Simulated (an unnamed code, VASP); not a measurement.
**Cd in VASP and in the unnamed code**

Contents of INCAR:

```
SYSTEM = Cd
PREC = Accurate
ENCUT = 520
EDIFF = 1E-6
ISMEAR = -1
SIGMA = 0.1
LREAL = .FALSE.
LASPH = .TRUE.
NELM = 60
ALGO = Normal
ISIF = 2
LWAVE = .FALSE.
LCHARG = .TRUE.
LELF = .TRUE.
LVHAR = .TRUE.
NBANDS = 12
```

The input KPOINTS:

```
Automatic mesh
0
G
  12 12 12
  0 0 0
```

File POSCAR:

```
Cd
1.0
    2.8138379794      0.0000000000      0.0000000000
    0.0000000000      2.8138379794      0.0000000000
    0.0000000000      0.0000000000      2.8138379794
Cd
1
Direct
    0.0000000000      0.0000000000      0.0000000000
```

Input for the unnamed code:

```yaml
crystal:
  lattice:
    - [2.8138379794, 0.0, 0.0]
    - [0.0, 2.8138379794, 0.0]
    - [0.0, 0.0, 2.8138379794]
  atoms:
    - { symbol: Cd, position: [0.0, 0.0, 0.0] }
hamiltonian:
  xc: lda
  pseudopotentials:
    kind: paw
    paw:
      Cd: "pseudopotentials/Cd.paw"
basis:
  ecutwfc: 420
  fft_grid_basis: typed
kpoints:
  mp_grid: { grid: [12, 12, 12], shift: [0, 0, 0] }
magnetization:
  spin_polarized: false
scf:
  occupations: { method: fermi_dirac, width: 0.1 }
  lower_state_search: "off"
output:
  stress: true
```

Alike in both runs: task single point; functional LDA; k mesh 12 × 12 × 12; occupations fermi-dirac, width 0.1 eV; no spin polarisation.

|  | VASP | unnamed code |
| --- | --- | --- |
| version | VASP 6.6.1 | unnamed code |
| potentials or method | VASP PAW LDA potentials, release 64 (Cd), cutoff 520 eV | plane waves (420 eV) with PAW, scalar-relativistic |
| valence electrons in the cell | 12 | 20 |

```csv
,VASP,unnamed code,unnamed code less VASP
pressure (GPa),3.1,2.5,-0.67
```

LDA's correlation is that of Perdew and Zunger in VASP and of Perdew and Wang (1992) in the unnamed code. VASP's potentials hold 12 valence electrons a cell and the unnamed code's 20, so a difference there can come from the potentials and not from the codes.

Cost of the runs:

|  | VASP | unnamed code |
| --- | --- | --- |
| wall time | not given | 0.96 s |
| run on | 1 core | 2 threads |
| processor | Intel Xeon 8259CL | Intel Xeon Platinum 8375C (Ice Lake) |
| launch command | `mpirun -np 1 vasp_std > vasp.out` | `dft run input.yaml --threads 2 --pin off --max-ram 5120MiB --backend cpu --events-out ev --progress --plain --runs-dir out` |

Each run was timed once on a shared host, so it is rough. A time includes anything else that the run computed. The unnamed code was a development build. These times show the scale of the cost.
